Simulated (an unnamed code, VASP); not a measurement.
## NbC2 in VASP and in the unnamed code

```
Nb C
1.0
     2.97726    0.00000    0.00000
     0.00000    2.97726    0.00000
     0.00000    0.00000    6.55204
Nb C
2 4
Direct
  0.00000 0.50000 0.73143
  0.50000 0.00000 0.26857
  0.00000 0.00000 0.00000
  0.50000 0.50000 0.00000
  0.00000 0.50000 0.37190
  0.50000 0.00000 0.62810
```

Alike in both runs: functional PBE; k mesh 6 × 6 × 4; occupations gaussian, width 0.1 eV; no spin polarisation.

The unnamed code relaxed the structure, and its values are those at the end. VASP's run is a single point on that final structure, the one shown.

|  | VASP | unnamed code |
| --- | --- | --- |
| version | VASP 6.6.1 | unnamed code |
| potentials or method | VASP PAW PBE potentials, release 64 (Nb_sv, C) | scalar-relativistic, plane waves, PAW |
| plane-wave cutoff (eV) | 520 | 420 |
| valence electrons in the cell | 42 | 42 |

The unnamed code gave:

* gap on the k mesh at the Fermi level (eV): none
* pressure (GPa): -0.2
* rms of the force components (eV/Å): 0.001

**Question.** Estimate VASP's values.

**Answer.** gap on the k mesh at the Fermi level (eV): none; pressure (GPa): -0.5; rms of the force components (eV/Å): 0.003.

A gap of «none» marks a metal or a gap that the smearing closes.

How long it took:

- unnamed code: 33 s of wall time on 1 thread of an Arm Neoverse V1, started by `dft run input.yaml --threads 1 --pin off --max-ram 2560MiB --backend cpu --events-out ev --progress --plain --runs-dir out`.

Each time is that of a single run on a host shared with other jobs, which can slow it. The unnamed code's time covers its whole relaxation, of 12 steps. The unnamed code was a development build. These times show the scale of the cost.
